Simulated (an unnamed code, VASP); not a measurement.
## One calculation of BN, two programs

```
CELL_PARAMETERS angstrom
2.70410 0.00000 0.00000
0.00000 2.70410 0.00000
0.00000 0.00000 5.39336
ATOMIC_POSITIONS crystal
B 0.11138 0.50000 0.25000
B 0.50000 0.88862 0.50000
B 0.50000 0.11138 0.00000
B 0.88862 0.50000 0.75000
N 0.00000 0.61138 0.50000
N 0.38862 0.00000 0.25000
N 0.61138 0.00000 0.75000
N 0.00000 0.38862 0.00000
```

Alike in both runs: task relaxation of cell and atoms; functional PBE; k mesh 6 × 6 × 4; occupations gaussian, width 0.1 eV; no spin polarisation.

|  | VASP | unnamed code |
| --- | --- | --- |
| version | VASP 6.6.1 | unnamed code |
| potentials or method | VASP PAW PBE potentials, release 64 (B, N), cutoff 600 eV | scalar-relativistic, plane waves, PAW |
| valence electrons in the cell | 32 | 32 |

|  | VASP | unnamed code | unnamed code less VASP |
| --- | --- | --- | --- |
| gap on the k mesh at the Fermi level, each at its own relaxed structure (eV) | 0.09 | 0.06 | -0.033 |
| relaxed volume (Å³/atom) | 6.46 | 6.49 | +0.031 |
| relaxed cell length with the largest relative difference (Å) | 3.002 | 3.011 | +0.0091 |

Noted on VASP's run: the volume moved by over 15 %.

How long it took:

|  | VASP | unnamed code |
| --- | --- | --- |
| wall time | not given | 33 s |
| run on | 1 core | 1 thread |
| processor | Intel Xeon Platinum 8488C (Sapphire Rapids) | Arm Neoverse V1 |
| launch command | `mpirun -np 1 vasp_std > vasp.out` | `dft run input.yaml --threads 1 --pin off --max-ram 2560MiB --backend cpu --events-out ev --progress --plain --runs-dir out` |

Each time is that of a single run on a shared host, so it is rough. The unnamed code's time covers its whole relaxation, of 9 steps. The unnamed code was a development build.
